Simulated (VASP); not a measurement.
# SrTiO3 (Pm-3m) in VASP: settings compared

SrTiO3 is run at these levels: PBEsol+D4, PBEsol; tasks: single point.

Program: VASP 6.6.1. These are calculated values, not measurements. Logs are shortened: lines on timing, memory, paths and dates and some standing lists are left out, and cuts for length are marked.

### Step 1. The cell of the first run

It takes space group Pm-3m (No. 221, cubic). Conventional cell: a = 3.891 Å, b = 3.891 Å, c = 3.891 Å, α = 90.00°, β = 90.00°, γ = 90.00°. Sr (site symmetry m-3m) has 12 O at 2.75 Å and 8 Ti at 3.37 Å within 3.6 Å. Within 2.6 Å of Ti (site symmetry m-3m) lie 6 O at 1.95 Å. Within 2.6 Å of O (site symmetry 4/mmm) lie 2 Ti at 1.95 Å.

### Step 2. Single point, PBEsol+D4

Input file INCAR:

```
PREC     = Accurate       # precision mode
ENCUT    = 600            # plane-wave cutoff, eV
EDIFF    = 1E-6           # SCF threshold, eV
ISMEAR   = 0              # smearing method
SIGMA    = 0.01           # smearing width, eV
LREAL    = False          # projectors in reciprocal space
LASPH    = True           # aspherical terms in the spheres
NELM     = 120            # most SCF steps
ALGO     = Normal         # electronic algorithm
ISIF     = 2              # what is computed and relaxed
LWAVE    = False          # write WAVECAR
LCHARG   = False          # write CHGCAR
GGA      = PS             # functional
IVDW     = 13             # dispersion correction
NBANDS   = 28             # bands
GGA_COMPAT= False
```

Input file KPOINTS:

```
Automatic mesh
0
Gamma
  6 6 6
```

Input file POSCAR:

```
SrTiO3
1.0
    3.8911207738      0.0000000000      0.0000000000
    0.0000000000      3.8911207738      0.0000000000
    0.0000000000      0.0000000000      3.8911207738
Sr Ti O
1 1 3
Direct
    0.5000000000      0.5000000000      0.5000000000
    0.0000000000      0.0000000000      0.0000000000
    0.5000000000      0.0000000000      0.0000000000
    0.0000000000      0.5000000000      0.0000000000
    0.0000000000      0.0000000000      0.5000000000
```

Potentials or basis: VASP PAW PBE potentials, release 64 (Sr_sv, Ti_sv, O).

Launch:

```console
$ cat potpaw_PBE.64/Sr_sv/POTCAR potpaw_PBE.64/Ti_sv/POTCAR potpaw_PBE.64/O/POTCAR > POTCAR
$ mpirun -np 1 vasp_std > vasp.out
```

OUTCAR:

```text
PREC = Accurate
   ENCUT = 600
   EDIFF = 1E-6
   ISMEAR = 0
   LREAL = False
   LASPH = True
   NELM = 120
   ISIF = 2
   GGA = PS
   IVDW = 13

 ion  position               nearest neighbor table
   1  0.500  0.500  0.500-   3 2.75   4 2.75   5 2.75   3 2.75   4 2.75   3 2.75   5 2.75   3 2.75
                             4 2.75   5 2.75   4 2.75   5 2.75   2 3.37   2 3.37   2 3.37   2 3.37
   2  0.000  0.000  0.000-   3 1.95   4 1.95   5 1.95   5 1.95   4 1.95   3 1.95   1 3.37   1 3.37
                             1 3.37   1 3.37   1 3.37   1 3.37   1 3.37   1 3.37
   3  0.500  0.000  0.000-   2 1.95   2 1.95   1 2.75   1 2.75   1 2.75   1 2.75
   4  0.000  0.500  0.000-   2 1.95   2 1.95   1 2.75   1 2.75   1 2.75   1 2.75
   5  0.000  0.000  0.500-   2 1.95   2 1.95   1 2.75   1 2.75   1 2.75   1 2.75

  LATTYP: Found a simple cubic cell.
 ALAT       =     3.8911207738

  Lattice vectors:

 A1 = (   3.8911207738,   0.0000000000,   0.0000000000)
 A2 = (   0.0000000000,   3.8911207738,   0.0000000000)
 A3 = (   0.0000000000,   0.0000000000,   3.8911207738)

Analysis of symmetry for initial positions (statically):
=====================================================================
 Subroutine PRICEL returns:
 Original cell was already a primitive cell.

 Routine SETGRP: Setting up the symmetry group for a
 simple cubic supercell.

 Subroutine GETGRP returns: Found 48 space group operations
 (whereof 48 operations were pure point group operations)
 out of a pool of 48 trial point group operations.

The static configuration has the point symmetry O_h .

Analysis of symmetry for dynamics (positions and initial velocities):
=====================================================================
 Subroutine PRICEL returns:
 Original cell was already a primitive cell.

 Routine SETGRP: Setting up the symmetry group for a
 simple cubic supercell.

 Subroutine GETGRP returns: Found 48 space group operations
 (whereof 48 operations were pure point group operations)
 out of a pool of 48 trial point group operations.

The dynamic configuration has the point symmetry O_h .

 Subroutine INISYM returns: Found 48 space group operations
 (whereof 48 operations are pure point group operations),
 and found     1 'primitive' translations

----------------------------------------------------------------------------------------

                                     Primitive cell

  volume of cell :      58.9148

  direct lattice vectors                    reciprocal lattice vectors
     3.891120774  0.000000000  0.000000000     0.256995364  0.000000000  0.000000000
     0.000000000  3.891120774  0.000000000     0.000000000  0.256995364  0.000000000
     0.000000000  0.000000000  3.891120774     0.000000000  0.000000000  0.256995364

  length of vectors
     3.891120774  3.891120774  3.891120774     0.256995364  0.256995364  0.256995364

  position of ions in fractional coordinates (direct lattice)
     0.500000000  0.500000000  0.500000000
     0.000000000  0.000000000  0.000000000
     0.500000000  0.000000000  0.000000000
     0.000000000  0.500000000  0.000000000
     0.000000000  0.000000000  0.500000000

  ion indices of the primitive-cell ions
   primitive index   ion index
                 1           1
                 2           2
                 3           3
                 4           4
                 5           5

----------------------------------------------------------------------------------------

 KPOINTS: Automatic mesh

Automatic generation of k-mesh.
 Grid dimensions read from file:
 generate k-points for:    6    6    6

 Generating k-lattice:

  Cartesian coordinates                     Fractional coordinates (reciprocal lattice)
     0.042832561  0.000000000  0.000000000     0.166666667  0.000000000  0.000000000
     0.000000000  0.042832561  0.000000000     0.000000000  0.166666667  0.000000000
     0.000000000  0.000000000  0.042832561     0.000000000  0.000000000  0.166666667

  Length of vectors
     0.042832561  0.042832561  0.042832561

  Shift w.r.t. Gamma in fractional coordinates (k-lattice)
     0.000000000  0.000000000  0.000000000

 Subroutine IBZKPT returns following result:
 ===========================================

 Found     20 irreducible k-points:

 Following reciprocal coordinates:
            Coordinates               Weight
  0.000000  0.000000  0.000000      1.000000
  0.166667  0.000000  0.000000      6.000000
  0.333333  0.000000  0.000000      6.000000
  0.500000  0.000000  0.000000      3.000000
  0.166667  0.166667  0.000000     12.000000
  0.333333  0.166667  0.000000     24.000000
[... 12 lines left out ...]
  0.500000  0.500000  0.333333      6.000000
  0.500000  0.500000  0.500000      1.000000
   k-points           NKPTS =     20   k-points in BZ     NKDIM =     20   number of bands    NBANDS=     28
   number of dos      NEDOS =    301   number of ions     NIONS =      5
   total plane-waves  NPLWV =  32768
   dimension x,y,z NGX =    32 NGY =   32 NGZ =   32
   dimension x,y,z NGXF=    64 NGYF=   64 NGZF=   64
   ions per type =               1   1   3
   NGX,Y,Z   is equivalent  to a cutoff of  13.67, 13.67, 13.67 a.u.
   NGXF,Y,Z  is equivalent  to a cutoff of  27.34, 27.34, 27.34 a.u.
 SYSTEM =  unknown system
   PREC   = accura    normal or accurate (medium, high low for compatibility)
   ISTART =      0    job   : 0-new  1-cont  2-samecut
   ICHARG =      2    charge: 1-file 2-atom 10-const
   ISPIN  =      1    spin polarized calculation?
   LNONCOLLINEAR =      F non collinear calculations
   LSORBIT =      F    spin-orbit coupling
   LASPH  =      T    aspherical Exc in radial PAW
   ENCUT  =  600.0 eV  44.10 Ry    6.64 a.u.   7.77  7.77  7.77*2*pi/ulx,y,z
   NELM   =    120;   NELMIN=  2; NELMDL= -5     # of ELM steps
   EDIFF  = 0.1E-05   stopping-criterion for ELM
   LREAL  =      F    real-space projection
   EDIFFG = 0.1E-04   stopping-criterion for IOM
   NSW    =      0    number of steps for IOM
   IBRION =     -1    ionic relax: 0-MD 1-quasi-New 2-CG
   NFREE  =      0    steps in history (QN), initial steepest desc. (CG)
   ISIF   =      2    stress and relaxation
   ISYM   =      2    0-nonsym 1-usesym 2-fastsym
   POTIM  = 0.5000    time-step for ionic-motion
   TEBEG  =    0.0;   TEEND  =   0.0 temperature during run
   PSTRESS=    0.0 pullay stress
   NELECT =      40.0000    total number of electrons
   NUPDOWN=      -1.0000    fix difference up-down
   EMIN   =  10.00;   EMAX   =-10.00  energy-range for DOS
   EFERMI =   0.00;   METHOD = LEGACY
   ISMEAR =     0;   SIGMA  =   0.01  broadening in eV -4-tet -1-fermi 0-gaus
   EFERMI_NEDOS =   21; number of points for ismear=-14 and -15
   IALGO  =     38    algorithm
   IMIX   =      4    mixing-type and parameters
     AMIX     =   0.40;   BMIX     =  1.00
     AMIX_MAG =   1.60;   BMIX_MAG =  1.00
  volume/ion in A,a.u.               =      11.78        79.52
  Fermi-wavevector in a.u.,A,eV,Ry     =   1.438865  2.719061 28.168593  2.070333
  Thomas-Fermi vector in A             =   2.557785
   LORBIT       =      0    0 simple, 1 ext, 2 COOP (PROOUT), +10 PAW based schemes
   GGA     = PS    functional components
   LHFCALC =     F    Hartree Fock is set to
   AEXX    =    0.0000 exact exchange contribution
   IVDW    =    13    specifies the selected vdW correction
   LEPSILON=     F    determine dielectric tensor
   LRPA    =     F    only Hartree local field effects (RPA)
 non-spin polarized calculation
 Gauss-broadening in eV      SIGMA  =   0.01
  energy-cutoff  :      600.00
  volume of cell :       58.91
 maximum number of plane-waves:      1984
 NGX is ok and might be reduce to    32

 number of electron      39.9999983 magnetization

 Free energy of the ion-electron system (eV)
  ---------------------------------------------------
  ext. energy  EPLUGINS =         0.00000000
  ---------------------------------------------------
  free energy    TOTEN  =       -42.02098593 eV

  energy without entropy =      -42.02098593  energy(sigma->0) =      -42.02098593

 E-fermi :   4.2911     XC(G=0): -11.5965

 val. band max:        4.1126234184   @ k =   0.5000   0.5000   0.5000
 cond. band min:       5.9316406649   @ k =   0.0000   0.0000   0.0000
 fundamental gap:      1.8190172465
 Fermi energy:         4.2911265920

 k-point     1 :       0.0000    0.0000    0.0000
  band No.  band energies     occupation
      1     -52.0456      2.00000
      2     -28.5001      2.00000
      3     -28.4152      2.00000
      4     -28.4152      2.00000
      5     -28.4152      2.00000
      6     -13.2863      2.00000
[... 20 lines left out ...]
     27       9.4018      0.00000
     28      10.2267      0.00000

 k-point     2 :       0.1667    0.0000    0.0000
  band No.  band energies     occupation
      1     -52.0452      2.00000
      2     -28.5323      2.00000
      3     -28.4144      2.00000
      4     -28.4144      2.00000
      5     -28.3957      2.00000
      6     -13.3064      2.00000
[... 20 lines left out ...]
     27       9.8907      0.00000
     28      10.8895      0.00000

 k-point     3 :       0.3333    0.0000    0.0000
  band No.  band energies     occupation
      1     -52.0443      2.00000
      2     -28.5828      2.00000
      3     -28.4127      2.00000
      4     -28.4127      2.00000
      5     -28.3702      2.00000
      6     -13.4373      2.00000
[... 20 lines left out ...]
     27      10.9074      0.00000
     28      12.2144      0.00000

 k-point     4 :       0.5000    0.0000    0.0000
  band No.  band energies     occupation
      1     -52.0439      2.00000
      2     -28.6054      2.00000
      3     -28.4119      2.00000
      4     -28.4119      2.00000
      5     -28.3599      2.00000
      6     -13.5229      2.00000
[... 454 lines left out ...]
     27      12.0092      0.00000
     28      12.3749      0.00000

 k-point    19 :       0.5000    0.5000    0.3333
  band No.  band energies     occupation
      1     -52.0410      2.00000
      2     -28.4866      2.00000
      3     -28.4866      2.00000
      4     -28.4666      2.00000
      5     -28.4383      2.00000
      6     -12.0843      2.00000
[... 20 lines left out ...]
     27      12.0906      0.00000
     28      12.6610      0.00000

 k-point    20 :       0.5000    0.5000    0.5000
  band No.  band energies     occupation
      1     -52.0406      2.00000
      2     -28.4855      2.00000
      3     -28.4855      2.00000
      4     -28.4855      2.00000
      5     -28.4333      2.00000
      6     -11.8872      2.00000
[... 20 lines left out ...]
     27      12.6612      0.00000
     28      12.6612      0.00000

------------------------ aborting loop because EDIFF is reached ----------------------------------------

  DFT-D4 for vdW energy calculation

  Edisp (eV):   -0.56945

  FORCE on cell =-STRESS in cart. coord.  units (eV):
  Direction    XX          YY          ZZ          XY          YZ          ZX
  --------------------------------------------------------------------------------------
  -------------------------------------------------------------------------------------
  Total      -0.44316    -0.44316    -0.44316    -0.00000    -0.00000    -0.00000
  in kB     -12.05163   -12.05163   -12.05163    -0.00000    -0.00000    -0.00000
  external pressure =      -12.05 kB  Pullay stress =        0.00 kB

 VOLUME and BASIS-vectors are now :
 -----------------------------------------------------------------------------
  energy-cutoff  :      600.00
  volume of cell :       58.91
      direct lattice vectors                 reciprocal lattice vectors
     3.891120774  0.000000000  0.000000000     0.256995364  0.000000000  0.000000000
     0.000000000  3.891120774  0.000000000     0.000000000  0.256995364  0.000000000
     0.000000000  0.000000000  3.891120774     0.000000000  0.000000000  0.256995364

 POSITION                                       TOTAL-FORCE (eV/Angst)
 -----------------------------------------------------------------------------------
      1.94556      1.94556      1.94556         0.000000      0.000000      0.000000
      0.00000      0.00000      0.00000         0.000000      0.000000      0.000000
      1.94556      0.00000      0.00000         0.000000      0.000000      0.000000
      0.00000      1.94556      0.00000         0.000000      0.000000      0.000000
      0.00000      0.00000      1.94556         0.000000      0.000000      0.000000
 -----------------------------------------------------------------------------------
    total drift:                                0.000000      0.000000     -0.000000

  FREE ENERGIE OF THE ION-ELECTRON SYSTEM (eV)
  ---------------------------------------------------
  free  energy   TOTEN  =       -42.5904331874 eV

  energy  without entropy=      -42.5904331874  energy(sigma->0) =      -42.59043319
```

It took 49 s on 1 thread of Intel Xeon 8481C, shared host; peak memory 0.2 GiB.

What came out:

| Property | Result |
| --- | --- |
| Free energy | -42.5904 eV |
| Pressure | -1.2 GPa |
| Band gap on the k mesh | 1.82 eV (least direct gap 2.17 eV) |
| Dispersion energy per atom | -0.114 eV |

Levels at points of the mesh, in eV from the valence-band top:
| k point | band 18 | band 19 | band 20 | band 21 | band 22 | band 23 |
| --- | --- | --- | --- | --- | --- | --- |
| (0.00, 0.00, 0.00) | -0.35 | -0.35 | -0.35 | 1.82 | 1.82 | 1.82 |
| (0.50, 0.00, 0.00) | -2.07 | -0.74 | -0.74 | 2.00 | 3.83 | 3.83 |
| (0.50, 0.50, 0.00) | -1.60 | -1.60 | -0.10 | 3.84 | 3.84 | 4.29 |
| (0.50, 0.50, 0.50) | 0.00 | 0.00 | 0.00 | 4.53 | 4.53 | 4.53 |

Caveat: the PAW data sets were made with another functional, which shifts forces and pressure a little. A k mesh can miss the band edges.

(Part 1 of 2 ends here.)
